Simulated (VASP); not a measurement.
A run of VASP 6.6.1 is set up as follows.

The input INCAR:

```
  PREC = Accurate
  ENCUT = 600
  EDIFF = 1E-7
  ISMEAR = 0
  SIGMA = 0.2
  LREAL = F
  LASPH = T
  NELM = 200
  ALGO = Normal
  ISIF = 3
  LWAVE = F
  LCHARG = F
  GGA = PE
  IBRION = 2
  NSW = 36
  EDIFFG = -0.08
  GGA_COMPAT = F
  NELMIN = 4
  LMAXMIX = 6
```

File KPOINTS:

```
Automatic mesh
0
Gamma
  3 3 4
```

Contents of POSCAR:

```
Tb4WO
1.0
    5.3654723700      0.0000000000      0.0000000000
    0.0000000000      5.3654723700      0.0000000000
    0.0000000000      0.0000000000      4.8470142700
Tb W O
4 1 1
Direct
    0.3017787200      0.0000000000      0.5000000000
    0.6982212800      0.0000000000      0.5000000000
    0.0000000000      0.3017787200      0.5000000000
    0.0000000000      0.6982212800      0.5000000000
    0.5000000000      0.5000000000      0.5000000000
    0.5000000000      0.5000000000      0.0000000000
```

Potentials or basis: VASP PAW PBE potentials, release 64 (Tb_3, W_sv, O), 4f in core.

Command:

```console
$ cat potpaw_PBE.64/Tb_3/POTCAR potpaw_PBE.64/W_sv/POTCAR potpaw_PBE.64/O/POTCAR > POTCAR
$ mpirun -np 1 vasp_std > vasp.out
```

Question: Estimate the space group after relaxing (to 0.1 Å).

Answer: P4/mmm (No. 123).

Question: What does it give for the relaxed cell?

Answer: a = 6.922 Å, b = 6.922 Å, c = 3.700 Å, α = 90.00°, β = 90.00°, γ = 90.00°.

Question: What does it give for the relaxed volume?

Answer: 29.54 Å³/atom.

Question: What does it give for the band gap on the k mesh?

Answer: Zero (bands 28 and 29 overlap by 0.18 eV).

The path:
```tsv
step	energy change (eV)	largest force (eV/Å)	pressure (GPa)	volume (Å³)
1	0.0000	4.3532	44.53	139.54
2	-10.8729	1.0275	-9.26	283.69
3	-11.7408	2.3330	-5.89	207.65
4	-11.8170	2.1253	-7.49	220.94
5	-11.8369	2.2093	-6.97	215.96
6	-15.6184	0.8548	0.55	183.91
7	-15.6493	0.9302	-0.68	185.81
8	-15.8091	0.5739	-0.76	182.57
9	-15.8728	0.0444	-0.56	178.41
10	-15.8744	0.1286	-0.61	179.02
11	-15.8682	0.0728	1.30	175.13
12	-15.8852	0.0397	0.22	177.27
```

Caveat: the k points lie up to 0.42 Å⁻¹ apart in the final cell; the volume moved by over 15 % at a fixed basis, so the end points are rough; spin-orbit coupling is left out, which moves the levels of the heavy elements; the 4f electrons are frozen in the core, so they carry no moment and show no levels; the run has no spin polarisation; the relaxation stopped at a loose force limit of 0.08 eV/Å, so its end isn't a converged minimum. Spin polarisation is off, so any magnetic state and its effect on volume and gap are missing.

Timing: the PBE cell relaxation behind this (6 atoms in its input) took 9.1 min (wall time) on one MPI rank of Intel Xeon 6975P-C (Granite Rapids). The host was shared with other jobs.
